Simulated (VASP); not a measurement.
# Fe2O5 (cubic X2O5 type) (Pn-3m) in VASP: further runs, part 2 of 2

VASP 6.6.1. Earlier steps stand in the parts before.

## Step 3: Single point, PBE

This run uses another cell than the first one, of 8.62 Å³/atom, 1.020 times its volume.

Input file INCAR:

```
SYSTEM = Fe2O5
PREC     = Accurate       ! precision mode
ENCUT    = 520            ! plane-wave cutoff, eV
EDIFF    = 1E-6           ! SCF threshold, eV
ISMEAR   = -1             ! smearing method
SIGMA    = 0.06122561905347299 ! smearing width, eV
LREAL    = .FALSE.        ! projectors in reciprocal space
LASPH    = .TRUE.         ! aspherical terms in the spheres
NELM     = 100            ! most SCF steps
ALGO     = Normal         ! electronic algorithm
ISIF     = 2              ! what is computed and relaxed
LWAVE    = .FALSE.        ! write WAVECAR
LCHARG   = .FALSE.        ! write CHGCAR
GGA      = PE             ! functional
NBANDS   = 59             ! bands
```

Input file KPOINTS:

```
Automatic mesh
0
G
  11 11 11
  0 0 0
```

Input file POSCAR:

```
Fe2O5
1.0
    4.9412545354      0.0000000000      0.0000000000
    0.0000000000      4.9412545354      0.0000000000
    0.0000000000      0.0000000000      4.9412545354
Fe O
4 10
Direct
    0.0000000000      0.0000000000      0.0000000000
    0.5000000000      0.5000000000      0.0000000000
    0.5000000000      0.0000000000      0.5000000000
    0.0000000000      0.5000000000      0.5000000000
    0.5000000000      0.0000000000      0.0000000000
    0.0000000000      0.5000000000      0.0000000000
    0.0000000000      0.0000000000      0.5000000000
    0.5000000000      0.5000000000      0.5000000000
    0.7500000000      0.7500000000      0.2500000000
    0.7500000000      0.2500000000      0.7500000000
    0.2500000000      0.7500000000      0.7500000000
    0.7500000000      0.2500000000      0.2500000000
    0.2500000000      0.7500000000      0.2500000000
    0.2500000000      0.2500000000      0.7500000000
```

Potentials or basis: VASP PAW PBE potentials, release 64 (Fe, O).

Started as:

```console
$ cat potpaw_PBE.64/Fe/POTCAR potpaw_PBE.64/O/POTCAR > POTCAR
$ mpirun -np 1 vasp_std > vasp.out
```

OUTCAR:

```text
SYSTEM = Fe2O5
   PREC = Accurate
   ENCUT = 520
   EDIFF = 1E-6
   ISMEAR = -1
   LREAL = .FALSE.
   LASPH = .TRUE.
   NELM = 100
   ISIF = 2
   GGA = PE

 ion  position               nearest neighbor table
   1  0.000  0.000  0.000-   9 2.14  10 2.14  11 2.14  12 2.14  13 2.14  14 2.14   5 2.47   6 2.47
                             7 2.47   7 2.47   6 2.47   5 2.47
   2  0.500  0.500  0.000-   9 2.14  10 2.14  11 2.14  12 2.14  13 2.14  14 2.14   5 2.47   6 2.47
                             8 2.47   8 2.47   5 2.47   6 2.47
   3  0.500  0.000  0.500-   9 2.14  10 2.14  11 2.14  12 2.14  13 2.14  14 2.14   5 2.47   7 2.47
                             8 2.47   5 2.47   8 2.47   7 2.47
   4  0.000  0.500  0.500-   9 2.14  10 2.14  11 2.14  12 2.14  13 2.14  14 2.14   6 2.47   7 2.47
                             8 2.47   6 2.47   7 2.47   8 2.47
   5  0.500  0.000  0.000-   1 2.47   2 2.47   3 2.47   3 2.47   2 2.47   1 2.47
   6  0.000  0.500  0.000-   1 2.47   2 2.47   4 2.47   4 2.47   1 2.47   2 2.47
   7  0.000  0.000  0.500-   1 2.47   3 2.47   4 2.47   1 2.47   4 2.47   3 2.47
   8  0.500  0.500  0.500-   2 2.47   3 2.47   4 2.47   2 2.47   3 2.47   4 2.47
   9  0.750  0.750  0.250-   1 2.14   2 2.14   3 2.14   4 2.14
  10  0.750  0.250  0.750-   1 2.14   2 2.14   3 2.14   4 2.14
  11  0.250  0.750  0.750-   1 2.14   2 2.14   3 2.14   4 2.14
  12  0.750  0.250  0.250-   1 2.14   2 2.14   3 2.14   4 2.14
  13  0.250  0.750  0.250-   1 2.14   2 2.14   3 2.14   4 2.14
  14  0.250  0.250  0.750-   1 2.14   2 2.14   3 2.14   4 2.14

  LATTYP: Found a simple cubic cell.
 ALAT       =     4.9412545354

  Lattice vectors:

 A1 = (   4.9412545354,   0.0000000000,   0.0000000000)
 A2 = (   0.0000000000,   4.9412545354,   0.0000000000)
 A3 = (   0.0000000000,   0.0000000000,   4.9412545354)

Analysis of symmetry for initial positions (statically):
=====================================================================
 Subroutine PRICEL returns:
 Original cell was already a primitive cell.

 Routine SETGRP: Setting up the symmetry group for a
 simple cubic supercell.

 Subroutine GETGRP returns: Found 48 space group operations
 (whereof 12 operations were pure point group operations)
 out of a pool of 48 trial point group operations.

The static configuration has the point symmetry D_3d.
 The point group associated with its full space group is O_h .

Analysis of symmetry for dynamics (positions and initial velocities):
=====================================================================
 Subroutine PRICEL returns:
 Original cell was already a primitive cell.

 Routine SETGRP: Setting up the symmetry group for a
 simple cubic supercell.

 Subroutine GETGRP returns: Found 48 space group operations
 (whereof 12 operations were pure point group operations)
 out of a pool of 48 trial point group operations.

The dynamic configuration has the point symmetry D_3d.
 The point group associated with its full space group is O_h .

 Subroutine INISYM returns: Found 48 space group operations
 (whereof 12 operations are pure point group operations),
 and found     1 'primitive' translations

----------------------------------------------------------------------------------------

                                     Primitive cell

  volume of cell :     120.6457

  direct lattice vectors                    reciprocal lattice vectors
     4.941254535  0.000000000  0.000000000     0.202377755  0.000000000  0.000000000
[... 100 lines left out ...]
 SYSTEM =  Fe2O5
   PREC   = accura    normal or accurate (medium, high low for compatibility)
   ISTART =      0    job   : 0-new  1-cont  2-samecut
   ICHARG =      2    charge: 1-file 2-atom 10-const
   ISPIN  =      1    spin polarized calculation?
   LNONCOLLINEAR =      F non collinear calculations
   LSORBIT =      F    spin-orbit coupling
   LASPH  =      T    aspherical Exc in radial PAW
   ENCUT  =  520.0 eV  38.22 Ry    6.18 a.u.   9.19  9.19  9.19*2*pi/ulx,y,z
   NELM   =    100;   NELMIN=  2; NELMDL= -5     # of ELM steps
   EDIFF  = 0.1E-05   stopping-criterion for ELM
   LREAL  =      F    real-space projection
   EDIFFG = 0.1E-04   stopping-criterion for IOM
   NSW    =      0    number of steps for IOM
   IBRION =     -1    ionic relax: 0-MD 1-quasi-New 2-CG
   NFREE  =      0    steps in history (QN), initial steepest desc. (CG)
   ISIF   =      2    stress and relaxation
   ISYM   =      2    0-nonsym 1-usesym 2-fastsym
   POTIM  = 0.5000    time-step for ionic-motion
   TEBEG  =    0.0;   TEEND  =   0.0 temperature during run
   PSTRESS=    0.0 pullay stress
   NELECT =      92.0000    total number of electrons
   NUPDOWN=      -1.0000    fix difference up-down
   EMIN   =  10.00;   EMAX   =-10.00  energy-range for DOS
   EFERMI =   0.00;   METHOD = LEGACY
   ISMEAR =    -1;   SIGMA  =   0.06  broadening in eV -4-tet -1-fermi 0-gaus
   EFERMI_NEDOS =   21; number of points for ismear=-14 and -15
   IALGO  =     38    algorithm
   IMIX   =      4    mixing-type and parameters
     AMIX     =   0.40;   BMIX     =  1.00
     AMIX_MAG =   1.60;   BMIX_MAG =  1.00
  volume/ion in A,a.u.               =       8.62        58.15
  Fermi-wavevector in a.u.,A,eV,Ry     =   1.495662  2.826392 30.436311  2.237006
  Thomas-Fermi vector in A             =   2.607778
   LORBIT       =      0    0 simple, 1 ext, 2 COOP (PROOUT), +10 PAW based schemes
   GGA     = PE    functional components
   LHFCALC =     F    Hartree Fock is set to
   AEXX    =    0.0000 exact exchange contribution
   IVDW    =     0    specifies the selected vdW correction
   LEPSILON=     F    determine dielectric tensor
   LRPA    =     F    only Hartree local field effects (RPA)
 non-spin polarized calculation
  energy-cutoff  :      520.00
  volume of cell :      120.65
 maximum number of plane-waves:      3269
 NGX is ok and might be reduce to    40
   NGX = 19   NGY = 19   NGZ = 19

 number of electron      91.9999992 magnetization

 Free energy of the ion-electron system (eV)
  ---------------------------------------------------
  ext. energy  EPLUGINS =         0.00000000
  ---------------------------------------------------
  free energy    TOTEN  =       -73.42388395 eV

  energy without entropy =      -73.15861969  energy(sigma->0) =      -73.29125182

 E-fermi :   4.4394     XC(G=0): -12.4566

 val. band max:        4.4383597646   @ k =   0.1818   0.1818   0.0909
 cond. band min:       4.4433241080   @ k =   0.3636   0.2727   0.0000
 fundamental gap:      0.0049643434
 Fermi energy:         4.4393918313

 k-point     1 :       0.0000    0.0000    0.0000
  band No.  band energies     occupation
      1     -16.7155      2.00000
      2     -14.3327      2.00000
      3     -14.3327      2.00000
      4     -13.5244      2.00000
      5     -13.5244      2.00000
      6     -13.5244      2.00000
[... 1453 lines left out ...]
     57       5.8332      0.00000
     58       5.8973      0.00000

 [... further k-points ...]

 [bands above 58 left out]

------------------------ aborting loop because EDIFF is reached ----------------------------------------

  FORCE on cell =-STRESS in cart. coord.  units (eV):
  Direction    XX          YY          ZZ          XY          YZ          ZX
  --------------------------------------------------------------------------------------
  -------------------------------------------------------------------------------------
  Total       -5.6104739     -5.6104739     -5.6104739     -0.0000000      0.0000000      0.0000000
  in kB      -74.5072352    -74.5072352    -74.5072352     -0.0000000      0.0000000      0.0000000
  external PRESSURE =     -74.5072352 kB  Pullay stress =       0.0000000 kB

 VOLUME and BASIS-vectors are now :
 -----------------------------------------------------------------------------
  energy-cutoff  :      520.00
  volume of cell :      120.65
      direct lattice vectors                 reciprocal lattice vectors
     4.941254535  0.000000000  0.000000000     0.202377755  0.000000000  0.000000000
     0.000000000  4.941254535  0.000000000     0.000000000  0.202377755  0.000000000
     0.000000000  0.000000000  4.941254535     0.000000000  0.000000000  0.202377755

 POSITION                                       TOTAL-FORCE (eV/Angst)
 -----------------------------------------------------------------------------------
      0.00000      0.00000      0.00000         0.000000      0.000000      0.000000
      2.47063      2.47063      0.00000         0.000000      0.000000      0.000000
      2.47063      0.00000      2.47063         0.000000      0.000000      0.000000
      0.00000      2.47063      2.47063         0.000000      0.000000      0.000000
      2.47063      0.00000      0.00000         0.000000      0.000000      0.000000
      0.00000      2.47063      0.00000         0.000000      0.000000      0.000000
      0.00000      0.00000      2.47063         0.000000      0.000000      0.000000
      2.47063      2.47063      2.47063         0.000000      0.000000      0.000000
      3.70594      3.70594      1.23531        -0.000000     -0.000000     -0.000000
      3.70594      1.23531      3.70594        -0.000000      0.000000     -0.000000
      1.23531      3.70594      3.70594        -0.000000     -0.000000     -0.000000
      3.70594      1.23531      1.23531         0.000000      0.000000      0.000000
      1.23531      3.70594      1.23531         0.000000     -0.000000      0.000000
      1.23531      1.23531      3.70594         0.000000      0.000000      0.000000
 -----------------------------------------------------------------------------------
    total drift:                               -0.000000      0.000000      0.000000

  FREE ENERGIE OF THE ION-ELECTRON SYSTEM (eV)
  ---------------------------------------------------
  free  energy   TOTEN  =       -73.4238839513 eV

  energy  without entropy=      -73.1586196937  energy(sigma->0) =      -73.29125182
```

Wall time 4.8 min (1 thread of Intel Xeon 6975P-C (Granite Rapids), shared host); peak memory 0.41 GiB.

What came out:

```yaml
Free_energy: -73.4239 eV
Pressure: -7.5 GPa
Band_gap_on_the_k_mesh: zero (band 46 reaches 4.77 eV, above the bottom of band 47 at 4.10 eV)
```

Levels at points of the mesh, in eV from the Fermi level:
```tsv
k point	band 44	band 45	band 46	band 47	band 48	band 49	band 50	band 51
(0.00, 0.00, 0.00)	-0.25	-0.25	-0.15	-0.15	-0.15	0.14	0.14	0.14
```

Caveat: the run has no spin polarisation; semilocal functionals often make such compounds metallic where correlation or magnetic order opens a gap, which also shifts bond lengths. Spin polarisation is off, so any magnetic state and its effect on volume and gap are missing.

## Step 4: Single point, PBE

This run uses another cell than the first one, of 8.78 Å³/atom, 1.039 times its volume.

Input file INCAR:

```
ALGO = Normal ; EDIFF = 1E-6
ENCUT = 520 ; GGA = PE
ISIF = 2 ; ISMEAR = -1
LASPH = T ; LCHARG = F
LREAL = F ; LWAVE = F
NBANDS = 59 ; NELM = 100
PREC = Accurate ; SIGMA = 0.06122561905347299
```

Input file KPOINTS:

```
k-points
0
Gamma
  11 11 11
```

Edit POSCAR of step 3 so:

```diff
@@ -2,5 +2,5 @@
 1.0
-    4.9412545354      0.0000000000      0.0000000000
-    0.0000000000      4.9412545354      0.0000000000
-    0.0000000000      0.0000000000      4.9412545354
+    4.9727283428      0.0000000000      0.0000000000
+    0.0000000000      4.9727283428      0.0000000000
+    0.0000000000      0.0000000000      4.9727283428
 Fe O
```

Started as:

```console
$ cat potpaw_PBE.64/Fe/POTCAR potpaw_PBE.64/O/POTCAR > POTCAR
$ mpirun -np 1 vasp_std > vasp.out
```

It took 27 min on 1 thread of AMD EPYC, shared host; peak memory 0.39 GiB.

The run converged. Its results:

| Quantity | Value |
| --- | --- |
| Free energy | -73.2971 eV |
| Pressure | -10.7 GPa |
| Band gap on the k mesh | zero (band 46 reaches 4.54 eV, above the bottom of band 47 at 3.89 eV) |

Levels at points of the mesh, in eV from the Fermi level:
| k point | band 45 | band 46 | band 47 | band 48 | band 49 | band 50 |
| --- | --- | --- | --- | --- | --- | --- |
| (0.00, 0.00, 0.00) | -0.26 | -0.14 | -0.14 | -0.14 | 0.13 | 0.13 |

Caveat: the run has no spin polarisation; semilocal functionals often make such compounds metallic where correlation or magnetic order opens a gap, which also shifts bond lengths. Spin polarisation is off, so any magnetic state and its effect on volume and gap are missing.

## Step 5: Summary

| cell | gap on the mesh (eV) | pressure (GPa) |
| --- | --- | --- |
| a = 4.909 Å, 14 atoms | none | -3.9 |
| a = 4.941 Å, 14 atoms | none | -7.5 |
| a = 4.973 Å, 14 atoms | none | -10.7 |

Alike in all rows: task single point; level PBE; potentials or basis VASP PAW PBE potentials, release 64 (Fe, O); no spin polarisation; k mesh 11 × 11 × 11; cutoff (eV) 520; smearing fermi-dirac 0.0612256 eV.

Caveats: the run has no spin polarisation; semilocal functionals often make such compounds metallic where correlation or magnetic order opens a gap, which also shifts bond lengths.

Total energies depend on the potentials used, so only differences within one code and one set of settings carry meaning.
